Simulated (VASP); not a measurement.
# TePt in VASP: further runs

The runs below take TePt through single point, with r2SCAN+D3(BJ).

Program: VASP 6.6.1. These are calculated values, not measurements. Logs are shortened: lines on timing, memory, paths and dates and some standing lists are left out, and cuts for length are marked.

## Step 1: The cell of the first run

The structure is trigonal, space group R-3m (No. 166). The conventional cell has a = 3.963 Å, b = 3.963 Å, c = 19.983 Å, α = 90.00°, β = 90.00°, γ = 120.00°. Within 3.4 Å of Te (site symmetry 3m) lie 3 Pt at 2.59 Å. Within 3.4 Å of Pt (site symmetry 3m) lie 3 Te at 2.59 Å and 3 Pt at 2.72 Å.

## Step 2: Single point, r2SCAN+D3(BJ)

Contents of POSCAR:

```
TePt
1.0
    1.9815661300      1.1440577400      6.6610334800
   -1.9815661300      1.1440577400      6.6610334800
    0.0000000000     -2.2881154700      6.6610334800
Te Pt
2 2
Direct
    0.5980000000      0.5980000000      0.5980000000
    0.4020000000      0.4020000000      0.4020000000
    0.8703333300      0.8703333300      0.8703333300
    0.1296666700      0.1296666700      0.1296666700
```

Contents of INCAR.step1:

```
PREC = Accurate
ENCUT = 550
ISMEAR = -1
SIGMA = 0.1
LREAL = F
LASPH = T
NELM = 120
NBANDS = 24
GGA = PE
ALGO = Normal
EDIFF = 1E-5
LWAVE = T
LCHARG = F
GGA_COMPAT = F
```

Contents of INCAR.step2:

```
PREC = Accurate
ENCUT = 550
EDIFF = 1E-6
ISMEAR = -1
SIGMA = 0.1
LREAL = F
LASPH = T
NELM = 120
ALGO = Normal
ISIF = 2
LWAVE = F
LCHARG = F
METAGGA = R2SCAN
LMIXTAU = T
IVDW = 12
VDW_S6 = 1.0
VDW_S8 = 0.78981345
VDW_A1 = 0.49484001
VDW_A2 = 5.73083694
NBANDS = 24
ISTART = 1
GGA_COMPAT = F
```

Contents of KPOINTS:

```
Automatic mesh
0
Gamma
  6 6 6
```

Potentials or basis: VASP PAW PBE potentials, release 64 (Te, Pt).

Command:

```bash
cat potpaw_PBE.64/Te/POTCAR potpaw_PBE.64/Pt/POTCAR > POTCAR
cp INCAR.step1 INCAR
mpirun -np 1 vasp_std > vasp.out
cp INCAR.step2 INCAR
mpirun -np 1 vasp_std > vasp.out
```

OUTCAR:

```text
PREC = Accurate
   ENCUT = 550
   EDIFF = 1E-6
   ISMEAR = -1
   LREAL = F
   LASPH = T
   NELM = 120
   ISIF = 2
   METAGGA = R2SCAN
   IVDW = 12
   ISTART = 1
 IVDW          = 12

 ion  position               nearest neighbor table
   1  0.598  0.598  0.598-   3 2.59   3 2.59   3 2.59   4 3.54   4 3.54   4 3.54   2 3.57   2 3.57
                             2 3.57
   2  0.402  0.402  0.402-   4 2.59   4 2.59   4 2.59   3 3.54   3 3.54   3 3.54   1 3.57   1 3.57
                             1 3.57
   3  0.870  0.870  0.870-   1 2.59   1 2.59   1 2.59   4 2.72   4 2.72   4 2.72   2 3.54   2 3.54
                             2 3.54
   4  0.130  0.130  0.130-   2 2.59   2 2.59   2 2.59   3 2.72   3 2.72   3 2.72   1 3.54   1 3.54
                             1 3.54

  LATTYP: Found a trigonal (rhomboedric) cell.
 ALAT       =     7.0430703150
 COS(alpha) =     0.8416846275

  Lattice vectors:

 A1 = (   1.9815661300,   1.1440577400,   6.6610334800)
 A2 = (  -1.9815661300,   1.1440577400,   6.6610334800)
 A3 = (   0.0000000000,  -2.2881154700,   6.6610334800)

Analysis of symmetry for initial positions (statically):
=====================================================================
 Subroutine PRICEL returns:
 Original cell was already a primitive cell.

 Routine SETGRP: Setting up the symmetry group for a
 trigonal (rhombohedral) supercell.

 Subroutine GETGRP returns: Found 12 space group operations
 (whereof 12 operations were pure point group operations)
 out of a pool of 12 trial point group operations.

The static configuration has the point symmetry D_3d.

Analysis of symmetry for dynamics (positions and initial velocities):
=====================================================================
 Subroutine PRICEL returns:
 Original cell was already a primitive cell.

 Routine SETGRP: Setting up the symmetry group for a
 trigonal (rhombohedral) supercell.

 Subroutine GETGRP returns: Found 12 space group operations
 (whereof 12 operations were pure point group operations)
 out of a pool of 12 trial point group operations.

The dynamic configuration has the point symmetry D_3d.

 Subroutine INISYM returns: Found 12 space group operations
 (whereof 12 operations are pure point group operations),
 and found     1 'primitive' translations

----------------------------------------------------------------------------------------

                                     Primitive cell

  volume of cell :      90.6044

  direct lattice vectors                    reciprocal lattice vectors
     1.981566130  1.144057740  6.661033480     0.252325669  0.145680293  0.050042285
    -1.981566130  1.144057740  6.661033480    -0.252325669  0.145680293  0.050042285
     0.000000000 -2.288115470  6.661033480     0.000000000 -0.291360587  0.050042285

  length of vectors
     7.043070315  7.043070315  7.043070312     0.295626828  0.295626828  0.295626828

  position of ions in fractional coordinates (direct lattice)
     0.598000000  0.598000000  0.598000000
     0.402000000  0.402000000  0.402000000
     0.870333330  0.870333330  0.870333330
     0.129666670  0.129666670  0.129666670

  ion indices of the primitive-cell ions
   primitive index   ion index
                 1           1
                 2           2
                 3           3
                 4           4

----------------------------------------------------------------------------------------

 KPOINTS: Automatic mesh

Automatic generation of k-mesh.
 Grid dimensions read from file:
 generate k-points for:    6    6    6

 Generating k-lattice:

  Cartesian coordinates                     Fractional coordinates (reciprocal lattice)
     0.042054278  0.024280049  0.008340381     0.166666667  0.000000000 -0.000000000
    -0.042054278  0.024280049  0.008340381     0.000000000  0.166666667 -0.000000000
     0.000000000 -0.048560098  0.008340381    -0.000000000 -0.000000000  0.166666667

  Length of vectors
     0.049271138  0.049271138  0.049271138

  Shift w.r.t. Gamma in fractional coordinates (k-lattice)
     0.000000000  0.000000000  0.000000000

 Subroutine IBZKPT returns following result:
 ===========================================

 Found     32 irreducible k-points:

 Following reciprocal coordinates:
            Coordinates               Weight
  0.000000  0.000000  0.000000      1.000000
  0.166667 -0.000000 -0.000000      6.000000
  0.333333  0.000000 -0.000000      6.000000
  0.500000  0.000000  0.000000      3.000000
  0.166667  0.166667 -0.000000      6.000000
  0.333333  0.166667 -0.000000     12.000000
[... 16 lines left out ...]
  0.500000  0.500000  0.166667      6.000000
 -0.333333  0.500000  0.166667     12.000000
 [... further k-points ...]
   k-points           NKPTS =     32   k-points in BZ     NKDIM =     32   number of bands    NBANDS=     24
   number of dos      NEDOS =    301   number of ions     NIONS =      4
   total plane-waves  NPLWV = 157464
   dimension x,y,z NGX =    54 NGY =   54 NGZ =   54
   dimension x,y,z NGXF=   108 NGYF=  108 NGZF=  108
   ions per type =               2   2
   NGX,Y,Z   is equivalent  to a cutoff of  12.75, 12.75, 12.75 a.u.
   NGXF,Y,Z  is equivalent  to a cutoff of  25.49, 25.49, 25.49 a.u.
 SYSTEM =  unknown system
   PREC   = accura    normal or accurate (medium, high low for compatibility)
   ISTART =      1    job   : 0-new  1-cont  2-samecut
   ICHARG =      0    charge: 1-file 2-atom 10-const
   ISPIN  =      1    spin polarized calculation?
   LNONCOLLINEAR =      F non collinear calculations
   LSORBIT =      F    spin-orbit coupling
   LASPH  =      T    aspherical Exc in radial PAW
   ENCUT  =  550.0 eV  40.42 Ry    6.36 a.u.  13.47 13.47 13.47*2*pi/ulx,y,z
   NELM   =    120;   NELMIN=  2; NELMDL=  0     # of ELM steps
   EDIFF  = 0.1E-05   stopping-criterion for ELM
   LREAL  =      F    real-space projection
   EDIFFG = 0.1E-04   stopping-criterion for IOM
   NSW    =      0    number of steps for IOM
   IBRION =     -1    ionic relax: 0-MD 1-quasi-New 2-CG
   NFREE  =      0    steps in history (QN), initial steepest desc. (CG)
   ISIF   =      2    stress and relaxation
   ISYM   =      2    0-nonsym 1-usesym 2-fastsym
   POTIM  = 0.5000    time-step for ionic-motion
   TEBEG  =    0.0;   TEEND  =   0.0 temperature during run
   PSTRESS=    0.0 pullay stress
   NELECT =      32.0000    total number of electrons
   NUPDOWN=      -1.0000    fix difference up-down
   EMIN   =  10.00;   EMAX   =-10.00  energy-range for DOS
   EFERMI =   0.00;   METHOD = LEGACY
   ISMEAR =    -1;   SIGMA  =   0.10  broadening in eV -4-tet -1-fermi 0-gaus
   EFERMI_NEDOS =   21; number of points for ismear=-14 and -15
   IALGO  =     38    algorithm
   IMIX   =      4    mixing-type and parameters
     AMIX     =   0.40;   BMIX     =  1.00
     AMIX_MAG =   1.60;   BMIX_MAG =  1.00
  volume/ion in A,a.u.               =      22.65       152.86
  Fermi-wavevector in a.u.,A,eV,Ry     =   1.157200  2.186791 18.219718  1.339111
  Thomas-Fermi vector in A             =   2.293813
   LORBIT       =      0    0 simple, 1 ext, 2 COOP (PROOUT), +10 PAW based schemes
   METAGGA = R2SCAN    functional components
   LHFCALC =     F    Hartree Fock is set to
   AEXX    =    0.0000 exact exchange contribution
   IVDW    =    12    specifies the selected vdW correction
   LEPSILON=     F    determine dielectric tensor
   LRPA    =     F    only Hartree local field effects (RPA)
 non-spin polarized calculation
  energy-cutoff  :      550.00
  volume of cell :       90.60
 maximum number of plane-waves:      2672
 NGX is ok and might be reduce to    54
   NGX = 27   NGY = 27   NGZ = 27

 number of electron      32.0000000 magnetization

 Free energy of the ion-electron system (eV)
  ---------------------------------------------------
  ext. energy  EPLUGINS =         0.00000000
  ---------------------------------------------------
  free energy    TOTEN  =      -155.40132125 eV

  energy without entropy =     -155.33558970  energy(sigma->0) =     -155.36845547

 E-fermi :   8.3052     XC(G=0): -11.5667

 val. band max:        8.2844906164   @ k =   0.5000   0.1667   0.1667
 cond. band min:       8.3073305492   @ k =   0.3333   0.1667  -0.0000
 fundamental gap:      0.0228399327
 Fermi energy:         8.3051725214

 k-point     1 :       0.0000    0.0000    0.0000
  band No.  band energies     occupation
      1      -5.5508      2.00000
      2      -3.9230      2.00000
      3       1.2407      2.00000
      4       2.5540      2.00000
      5       2.5540      2.00000
      6       3.2207      2.00000
[... 16 lines left out ...]
     23      14.9360      0.00000
     24      16.8053      0.00000

 k-point     2 :       0.1667   -0.0000   -0.0000
  band No.  band energies     occupation
      1      -5.2573      2.00000
      2      -3.8189      2.00000
      3       1.5150      2.00000
      4       2.5875      2.00000
      5       2.6203      2.00000
      6       2.9802      2.00000
[... 16 lines left out ...]
     23      15.6665      0.00000
     24      16.0904      0.00000

 k-point     3 :       0.3333    0.0000   -0.0000
  band No.  band energies     occupation
      1      -4.5514      2.00000
      2      -3.5739      2.00000
      3       1.6049      2.00000
      4       1.9157      2.00000
      5       2.8814      2.00000
      6       3.6226      2.00000
[... 16 lines left out ...]
     23      16.7513      0.00000
     24      17.5155      0.00000
[... 514 lines left out ...]
 k-point    23 :       0.5000    0.5000    0.1667
  band No.  band energies     occupation
      1      -4.2689      2.00000
      2      -3.9572      2.00000
      3       1.6973      2.00000
      4       2.5805      2.00000
      5       2.8398      2.00000
      6       2.9615      2.00000
[... 16 lines left out ...]
     23      15.4191      0.00000
     24      16.1383      0.00000

 k-point    24 :      -0.3333    0.5000    0.1667
  band No.  band energies     occupation
      1      -3.8557      2.00000
      2      -3.7625      2.00000
      3       1.6790      2.00000
      4       2.4105      2.00000
      5       3.0975      2.00000
      6       3.1935      2.00000
[... 16 lines left out ...]
     23      15.9204      0.00000
     24      17.7967      0.00000

 [... further k-points ...]

------------------------ aborting loop because EDIFF is reached ----------------------------------------

 Edisp (eV)   -1.08653

 E8    (eV) :    -0.3922

  FORCE on cell =-STRESS in cart. coord.  units (eV):
  Direction    XX          YY          ZZ          XY          YZ          ZX
  --------------------------------------------------------------------------------------
  -------------------------------------------------------------------------------------
  Total       0.39839     0.39839     0.46330     0.00000     0.00000     0.00000
  in kB       7.04480     7.04480     8.19258     0.00000     0.00000     0.00000
  external pressure =        7.43 kB  Pullay stress =        0.00 kB

 VOLUME and BASIS-vectors are now :
 -----------------------------------------------------------------------------
  energy-cutoff  :      550.00
  volume of cell :       90.60
      direct lattice vectors                 reciprocal lattice vectors
     1.981566130  1.144057740  6.661033480     0.252325669  0.145680293  0.050042285
    -1.981566130  1.144057740  6.661033480    -0.252325669  0.145680293  0.050042285
     0.000000000 -2.288115470  6.661033480     0.000000000 -0.291360587  0.050042285

 POSITION                                       TOTAL-FORCE (eV/Angst)
 -----------------------------------------------------------------------------------
      0.00000      0.00000     11.94989         0.000000      0.000000      0.073559
      0.00000      0.00000      8.03321         0.000000     -0.000000     -0.073559
      0.00000      0.00000     17.39196         0.000000     -0.000000     -0.049352
      0.00000      0.00000      2.59114         0.000000      0.000000      0.049352
 -----------------------------------------------------------------------------------
    total drift:                                0.000000      0.000000      0.000000

  FREE ENERGIE OF THE ION-ELECTRON SYSTEM (eV)
  ---------------------------------------------------
  free  energy   TOTEN  =      -156.4878524489 eV

  energy  without entropy=     -156.4221208931  energy(sigma->0) =     -156.45498667
```

It took 8.1 min on 1 thread of Intel Xeon 6975P-C (Granite Rapids), shared host; peak memory 0.45 GiB.

What came out:

| Quantity | Value |
| --- | --- |
| Free energy | -156.4879 eV |
| Pressure | 0.7 GPa |
| Largest force | 0.074 eV/Å |
| Band gap on the k mesh | zero (bands 16 and 17 overlap by 2.53 eV) |
| Dispersion energy per atom | -0.272 eV |

Forces in eV/Å, atoms in the order of the input:
```
Te   0.000  0.000  0.074
Te   0.000  0.000 -0.074
Pt   0.000  0.000 -0.049
Pt   0.000  0.000  0.049
```

Stress tensor (GPa, compression positive):
```
0.70 0.00 0.00
0.00 0.70 0.00
0.00 0.00 0.82
```

Levels at points of the mesh, in eV from the Fermi level:
```tsv
k point	band 13	band 14	band 15	band 16	band 17	band 18	band 19	band 20
(0.00, 0.00, 0.00)	-1.87	0.70	0.70	0.88	1.52	3.00	3.00	5.07
(0.50, 0.00, 0.00)	-2.70	-2.14	-2.02	-1.10	0.31	1.44	2.21	4.17
(0.50, 0.50, 0.00)	-2.67	-1.95	-1.80	-1.36	-1.24	2.65	4.04	5.12
(0.50, 0.50, 0.50)	-1.78	-1.73	1.29	1.29	2.06	2.06	3.74	5.10
```

Caveat: the PAW data sets were made with another functional, which shifts forces and pressure a little; spin-orbit coupling is left out, which moves the levels of the heavy elements.

## Step 3: Single point, r2SCAN+D3(BJ)

POSCAR is that of step 2.

Contents of INCAR.step1:

```
SYSTEM = TePt
PREC = Accurate
ENCUT = 550
ISMEAR = -1
SIGMA = 0.1
LREAL = .False.
LASPH = .True.
NELM = 120
NBANDS = 24
GGA = PE
ALGO = Normal
EDIFF = 1E-5
LWAVE = .True.
LCHARG = .False.
GGA_COMPAT = .False.
```

Contents of INCAR.step2:

```
SYSTEM = TePt
PREC = Accurate
ENCUT = 550
EDIFF = 1E-6
ISMEAR = -1
SIGMA = 0.1
LREAL = .False.
LASPH = .True.
NELM = 120
ALGO = Normal
ISIF = 2
LWAVE = .False.
LCHARG = .True.
METAGGA = R2SCAN
LMIXTAU = .True.
IVDW = 12
VDW_S6 = 1.0
VDW_S8 = 0.78981345
VDW_A1 = 0.49484001
VDW_A2 = 5.73083694
LELF = .True.
LVHAR = .True.
NBANDS = 24
ISTART = 1
GGA_COMPAT = .False.
```

Contents of KPOINTS:

```
Automatic mesh
0
Gamma
  6 6 6
  0 0 0
```

Potentials or basis: VASP PAW PBE potentials, release 64 (Te, Pt).

Command:

```bash
cat potpaw_PBE.64/Te/POTCAR potpaw_PBE.64/Pt/POTCAR > POTCAR
cp INCAR.step1 INCAR
mpirun -np 1 vasp_std > vasp.out
cp INCAR.step2 INCAR
mpirun -np 1 vasp_std > vasp.out
```

Wall time 7.7 min (1 thread of Intel Xeon 6975P-C (Granite Rapids), shared host); peak memory 0.45 GiB.

Results (log left out):

```yaml
Free_energy: -156.4879 eV
Pressure: 0.7 GPa
Largest_force: 0.074 eV/Å
Band_gap_on_the_k_mesh: zero (bands 16 and 17 overlap by 2.53 eV)
Dispersion_energy_per_atom: -0.272 eV
```

Forces on the atoms (eV/Å):
```
Te   0.000  0.000  0.074
Te   0.000  0.000 -0.074
Pt   0.000  0.000 -0.049
Pt   0.000  0.000  0.049
```

Stress tensor (GPa, compression positive):
```
0.70 0.00 0.00
0.00 0.70 0.00
0.00 0.00 0.82
```

Levels at points of the mesh, in eV from the Fermi level:
```tsv
k point	band 14	band 15	band 16	band 17	band 18	band 19
(0.00, 0.00, 0.00)	0.70	0.70	0.88	1.52	3.00	3.00
(0.50, 0.00, 0.00)	-2.14	-2.02	-1.10	0.31	1.44	2.21
(0.50, 0.50, 0.00)	-1.95	-1.80	-1.36	-1.24	2.65	4.04
(0.50, 0.50, 0.50)	-1.73	1.29	1.29	2.06	2.06	3.74
```

Caveat: the PAW data sets were made with another functional, which shifts forces and pressure a little; spin-orbit coupling is left out, which moves the levels of the heavy elements.

(Part 1 of 2 ends here.)
